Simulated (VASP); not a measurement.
# Gd (P6_3/mmc) in VASP: single point with LDA

Aim: the single point of Gd with LDA.

All numbers are computed with VASP 6.6.1; they aren't measurements. Logs are shortened: lines on timing, memory, paths and dates and some standing lists are left out, and cuts for length are marked.

### Step 1. The cell of the first run

It takes space group P6_3/mmc (No. 194, hexagonal). Conventional cell: a = 3.636 Å, b = 3.636 Å, c = 5.783 Å, α = 90.00°, β = 90.00°, γ = 120.00°. Gd (site symmetry -6m2) has 12 Gd at 3.57 to 3.64 Å within 4.7 Å.

### Step 2. Single point, LDA, collinear spin, ferromagnetic start

Input file INCAR:

```
ALGO = Normal
EDIFF = 1E-6
ENCUT = 600
GGA = CA
GGA_COMPAT = False
ISIF = 2
ISMEAR = 0
ISPIN = 2
LASPH = True
LCHARG = False
LMAXMIX = 6
LORBIT = 11
LREAL = False
LWAVE = False
MAGMOM = 7 7
NBANDS = 29
NELM = 200
PREC = Accurate
SIGMA = 0.1
```

Input file KPOINTS:

```
k-points
0
Gamma
  6 6 4
```

Input file POSCAR:

```
Gd
1.0
    3.6360000000      0.0000000000      0.0000000000
   -1.8180000000      3.1488683680      0.0000000000
    0.0000000000      0.0000000000      5.7826000000
Gd
2
Direct
    0.3333333330      0.6666666670      0.2500000000
    0.6666666670      0.3333333330      0.7500000000
```

Potentials or basis: VASP PAW PBE potentials, release 64 (Gd).

On the command line:

```sh
> cat potpaw_PBE.64/Gd/POTCAR > POTCAR
> mpirun -np 1 vasp_std > vasp.out
```

OUTCAR:

```text
EDIFF = 1E-6
   ENCUT = 600
   GGA = CA
   ISIF = 2
   ISMEAR = 0
   ISPIN = 2
   LASPH = True
   LORBIT = 11
   LREAL = False
   NELM = 200
   PREC = Accurate

 ion  position               nearest neighbor table
   1  0.333  0.667  0.250-
   2  0.667  0.333  0.750-

  LATTYP: Found a hexagonal cell.
 ALAT       =     3.6360000000
 C/A-ratio  =     1.5903740374

  Lattice vectors:

 A1 = (   3.6360000000,   0.0000000000,   0.0000000000)
 A2 = (  -1.8180000000,   3.1488683680,   0.0000000000)
 A3 = (   0.0000000000,   0.0000000000,   5.7826000000)

Analysis of symmetry for initial positions (statically):
=====================================================================
 Subroutine PRICEL returns:
 Original cell was already a primitive cell.

 Routine SETGRP: Setting up the symmetry group for a
 hexagonal supercell.

 Subroutine GETGRP returns: Found 24 space group operations
 (whereof 12 operations were pure point group operations)
 out of a pool of 24 trial point group operations.

The static configuration has the point symmetry D_3d.
 The point group associated with its full space group is D_6h.

Analysis of symmetry for dynamics (positions and initial velocities):
=====================================================================
 Subroutine PRICEL returns:
 Original cell was already a primitive cell.

 Routine SETGRP: Setting up the symmetry group for a
 hexagonal supercell.

 Subroutine GETGRP returns: Found 24 space group operations
 (whereof 12 operations were pure point group operations)
 out of a pool of 24 trial point group operations.

The dynamic configuration has the point symmetry D_3d.
 The point group associated with its full space group is D_6h.

Analysis of structural, dynamic, and magnetic symmetry:
=====================================================================
 Subroutine PRICEL returns:
 Original cell was already a primitive cell.

 Routine SETGRP: Setting up the symmetry group for a
 hexagonal supercell.

 Subroutine GETGRP returns: Found 24 space group operations
 (whereof 12 operations were pure point group operations)
 out of a pool of 24 trial point group operations.

The overall configuration has the point symmetry D_3d.
 The point group associated with its full space group is D_6h.

 Subroutine INISYM returns: Found 24 space group operations
 (whereof 12 operations are pure point group operations),
 and found     1 'primitive' translations

----------------------------------------------------------------------------------------

                                     Primitive cell

  volume of cell :      66.2066

  direct lattice vectors                    reciprocal lattice vectors
     3.636000000  0.000000000  0.000000000     0.275027503  0.158787203  0.000000000
    -1.818000000  3.148868368  0.000000000     0.000000000  0.317574406  0.000000000
     0.000000000  0.000000000  5.782600000     0.000000000  0.000000000  0.172932591

  length of vectors
     3.636000000  3.636000000  5.782600000     0.317574405  0.317574406  0.172932591

  position of ions in fractional coordinates (direct lattice)
     0.333333333  0.666666667  0.250000000
     0.666666667  0.333333333  0.750000000

  ion indices of the primitive-cell ions
   primitive index   ion index
                 1           1
                 2           2

----------------------------------------------------------------------------------------

 KPOINTS: k-points

Automatic generation of k-mesh.
 Grid dimensions read from file:
 generate k-points for:    6    6    4

 Generating k-lattice:

  Cartesian coordinates                     Fractional coordinates (reciprocal lattice)
     0.045837917  0.026464534  0.000000000     0.166666667  0.000000000  0.000000000
     0.000000000  0.052929068  0.000000000     0.000000000  0.166666667  0.000000000
     0.000000000  0.000000000  0.043233148     0.000000000  0.000000000  0.250000000

  Length of vectors
     0.052929068  0.052929068  0.043233148

  Shift w.r.t. Gamma in fractional coordinates (k-lattice)
     0.000000000  0.000000000  0.000000000

 Subroutine IBZKPT returns following result:
 ===========================================

 Found     21 irreducible k-points:

 Following reciprocal coordinates:
            Coordinates               Weight
  0.000000  0.000000  0.000000      1.000000
  0.166667 -0.000000  0.000000      6.000000
  0.333333 -0.000000  0.000000      6.000000
  0.500000  0.000000  0.000000      3.000000
  0.166667  0.166667  0.000000      6.000000
  0.333333  0.166667  0.000000     12.000000
[... 13 lines left out ...]
  0.333333  0.166667  0.500000     12.000000
  0.333333  0.333333  0.500000      2.000000
   k-points           NKPTS =     21   k-points in BZ     NKDIM =     21   number of bands    NBANDS=     29
   number of dos      NEDOS =    301   number of ions     NIONS =      2
   total plane-waves  NPLWV =  43200
   dimension x,y,z NGX =    30 NGY =   30 NGZ =   48
   dimension x,y,z NGXF=    60 NGYF=   60 NGZF=   96
   ions per type =               2
   NGX,Y,Z   is equivalent  to a cutoff of  13.72, 13.72, 13.80 a.u.
   NGXF,Y,Z  is equivalent  to a cutoff of  27.43, 27.43, 27.60 a.u.
 SYSTEM =  unknown system
   PREC   = accura    normal or accurate (medium, high low for compatibility)
   ISTART =      0    job   : 0-new  1-cont  2-samecut
   ICHARG =      2    charge: 1-file 2-atom 10-const
   ISPIN  =      2    spin polarized calculation?
   LNONCOLLINEAR =      F non collinear calculations
   LSORBIT =      F    spin-orbit coupling
   LASPH  =      T    aspherical Exc in radial PAW
   ENCUT  =  600.0 eV  44.10 Ry    6.64 a.u.   7.26  7.26 11.55*2*pi/ulx,y,z
   NELM   =    200;   NELMIN=  2; NELMDL= -5     # of ELM steps
   EDIFF  = 0.1E-05   stopping-criterion for ELM
   LREAL  =      F    real-space projection
   EDIFFG = 0.1E-04   stopping-criterion for IOM
   NSW    =      0    number of steps for IOM
   IBRION =     -1    ionic relax: 0-MD 1-quasi-New 2-CG
   NFREE  =      0    steps in history (QN), initial steepest desc. (CG)
   ISIF   =      2    stress and relaxation
   ISYM   =      2    0-nonsym 1-usesym 2-fastsym
   POTIM  = 0.5000    time-step for ionic-motion
   TEBEG  =    0.0;   TEEND  =   0.0 temperature during run
   PSTRESS=    0.0 pullay stress
   NELECT =      36.0000    total number of electrons
   NUPDOWN=      -1.0000    fix difference up-down
   EMIN   =  10.00;   EMAX   =-10.00  energy-range for DOS
   EFERMI =   0.00;   METHOD = LEGACY
   ISMEAR =     0;   SIGMA  =   0.10  broadening in eV -4-tet -1-fermi 0-gaus
   EFERMI_NEDOS =   21; number of points for ismear=-14 and -15
   IALGO  =     38    algorithm
   IMIX   =      4    mixing-type and parameters
     AMIX     =   0.40;   BMIX     =  1.00
     AMIX_MAG =   1.60;   BMIX_MAG =  1.00
  volume/ion in A,a.u.               =      33.10       223.39
  Fermi-wavevector in a.u.,A,eV,Ry     =   1.336211  2.525073 24.292668  1.785461
  Thomas-Fermi vector in A             =   2.464856
   LORBIT       =     11    0 simple, 1 ext, 2 COOP (PROOUT), +10 PAW based schemes
   GGA     = CA    functional components
   LHFCALC =     F    Hartree Fock is set to
   AEXX    =    0.0000 exact exchange contribution
   IVDW    =     0    specifies the selected vdW correction
   LEPSILON=     F    determine dielectric tensor
   LRPA    =     F    only Hartree local field effects (RPA)
 spin polarized calculation
 Gauss-broadening in eV      SIGMA  =   0.10
  energy-cutoff  :      600.00
  volume of cell :       66.21
 maximum number of plane-waves:      2244
 NGX is ok and might be reduce to    30

 number of electron      35.9999994 magnetization      14.8414061

 Free energy of the ion-electron system (eV)
  ---------------------------------------------------
  ext. energy  EPLUGINS =         0.00000000
  ---------------------------------------------------
  free energy    TOTEN  =       -23.25335368 eV

  energy without entropy =      -23.22560664  energy(sigma->0) =      -23.23948016

 E-fermi :   2.6202     XC(G=0): -10.2446

 val. band max:        2.5766185281   @ k =   0.1667   0.1667   0.5000
 cond. band min:       2.6234777539   @ k =   0.1667  -0.0000   0.2500
 fundamental gap:      0.0468592258
 Fermi energy:         2.6202229074

 spin component 1

 k-point     1 :       0.0000    0.0000    0.0000
  band No.  band energies     occupation
      1     -42.1191      1.00000
      2     -42.0464      1.00000
      3     -20.0819      1.00000
      4     -19.4527      1.00000
      5     -19.4527      1.00000
      6     -19.3428      1.00000
[... 21 lines left out ...]
     28       4.2331      0.00000
     29       4.6842      0.00000

 k-point     2 :       0.1667   -0.0000    0.0000
  band No.  band energies     occupation
      1     -42.1052      1.00000
      2     -42.0411      1.00000
      3     -20.0207      1.00000
      4     -19.5822      1.00000
      5     -19.4945      1.00000
      6     -19.4763      1.00000
[... 21 lines left out ...]
     28       4.6944      0.00000
     29       4.7439      0.00000

 k-point     3 :       0.3333   -0.0000    0.0000
  band No.  band energies     occupation
      1     -42.0749      1.00000
      2     -42.0330      1.00000
      3     -19.8711      1.00000
      4     -19.8396      1.00000
      5     -19.7238      1.00000
      6     -19.5723      1.00000
[... 541 lines left out ...]
      4     -19.9617      1.00000
      5     -19.6275      1.00000
      6     -19.6275      1.00000
[... 21 lines left out ...]
     28       3.3487      0.00000
     29       5.1214      0.00000

 k-point    21 :       0.3333    0.3333    0.5000
  band No.  band energies     occupation
      1     -42.0394      1.00000
      2     -42.0394      1.00000
      3     -19.9224      1.00000
      4     -19.9224      1.00000
      5     -19.7501      1.00000
      6     -19.7501      1.00000
[... 21 lines left out ...]
     28       3.0567      0.00000
     29       5.1583      0.00000
 Fermi energy:         2.6202229074

 spin component 2

 k-point     1 :       0.0000    0.0000    0.0000
  band No.  band energies     occupation
      1     -39.2179      1.00000
      2     -39.1276      1.00000
      3     -18.0126      1.00000
      4     -17.2408      1.00000
      5     -17.2408      1.00000
      6     -17.1107      1.00000
[... 21 lines left out ...]
     28       5.2446      0.00000
     29       5.7169      0.00000

 k-point     2 :       0.1667   -0.0000    0.0000
  band No.  band energies     occupation
      1     -39.2007      1.00000
      2     -39.1210      1.00000
      3     -17.9386      1.00000
      4     -17.4004      1.00000
      5     -17.2919      1.00000
      6     -17.2750      1.00000
[... 21 lines left out ...]
     28       5.7356      0.00000
     29       5.7600      0.00000

 k-point     3 :       0.3333   -0.0000    0.0000
  band No.  band energies     occupation
      1     -39.1628      1.00000
      2     -39.1108      1.00000
      3     -17.7570      1.00000
      4     -17.7160      1.00000
      5     -17.5744      1.00000
      6     -17.3862      1.00000
[... 542 lines left out ...]
      5     -17.4572      1.00000
      6     -17.4572      1.00000
[... 21 lines left out ...]
     28       4.3805      0.00000
     29       6.1829      0.00000

 k-point    21 :       0.3333    0.3333    0.5000
  band No.  band energies     occupation
      1     -39.1186      1.00000
      2     -39.1186      1.00000
      3     -17.8138      1.00000
      4     -17.8138      1.00000
      5     -17.6071      1.00000
      6     -17.6071      1.00000
[... 21 lines left out ...]
     28       4.1344      0.00000
     29       6.2135      0.00000

------------------------ aborting loop because EDIFF is reached ----------------------------------------

  FORCE on cell =-STRESS in cart. coord.  units (eV):
  Direction    XX          YY          ZZ          XY          YZ          ZX
  --------------------------------------------------------------------------------------
  -------------------------------------------------------------------------------------
  Total       -1.5340109     -1.5340109     -1.5410063      0.0000000      0.0000000      0.0000000
  in kB      -37.1225239    -37.1225239    -37.2918105      0.0000000      0.0000000      0.0000000
  external PRESSURE =     -37.1789528 kB  Pullay stress =       0.0000000 kB

 VOLUME and BASIS-vectors are now :
 -----------------------------------------------------------------------------
  energy-cutoff  :      600.00
  volume of cell :       66.21
      direct lattice vectors                 reciprocal lattice vectors
     3.636000000  0.000000000  0.000000000     0.275027503  0.158787203  0.000000000
    -1.818000000  3.148868368  0.000000000     0.000000000  0.317574406  0.000000000
     0.000000000  0.000000000  5.782600000     0.000000000  0.000000000  0.172932591

 POSITION                                       TOTAL-FORCE (eV/Angst)
 -----------------------------------------------------------------------------------
     -0.00000      2.09925      1.44565        -0.000000      0.000000      0.000000
      1.81800      1.04962      4.33695         0.000000     -0.000000      0.000000
 -----------------------------------------------------------------------------------
    total drift:                               -0.000001      0.000001     -0.000000

  FREE ENERGIE OF THE ION-ELECTRON SYSTEM (eV)
  ---------------------------------------------------
  free  energy   TOTEN  =       -23.2533536760 eV

  energy  without entropy=      -23.2256066378  energy(sigma->0) =      -23.23948016

 total charge

# of ion       s       p       d       f       tot
--------------------------------------------------
    1        2.072   5.527   0.569   7.026  15.194
    2        2.072   5.527   0.569   7.026  15.194
--------------------------------------------------
tot          4.144  11.054   1.139  14.051  30.388

 magnetization (x)

# of ion       s       p       d       f       tot
--------------------------------------------------
    1        0.005  -0.037   0.182   6.762   6.912
    2        0.005  -0.037   0.182   6.762   6.912
--------------------------------------------------
tot          0.010  -0.073   0.364  13.524  13.824
```

Run time: 7 min. Hardware: 1 thread of Intel Xeon 8481C, shared host; peak memory 0.23 GiB.

What came out:

```yaml
Free_energy: -23.2534 eV
Pressure: -3.7 GPa
Net_moment: 14.84 μB per cell
Site_moments: Gd +6.91 μB
Valence_electrons_inside_the_program's_atomic_spheres: Gd 15.19
```

Caveat: the cell stands under tension; the PAW data sets were made with another functional, which shifts forces and pressure a little; spin-orbit coupling is left out, which moves the levels of the heavy elements; semilocal functionals describe open f shells poorly, which spoils levels, moments and volumes.
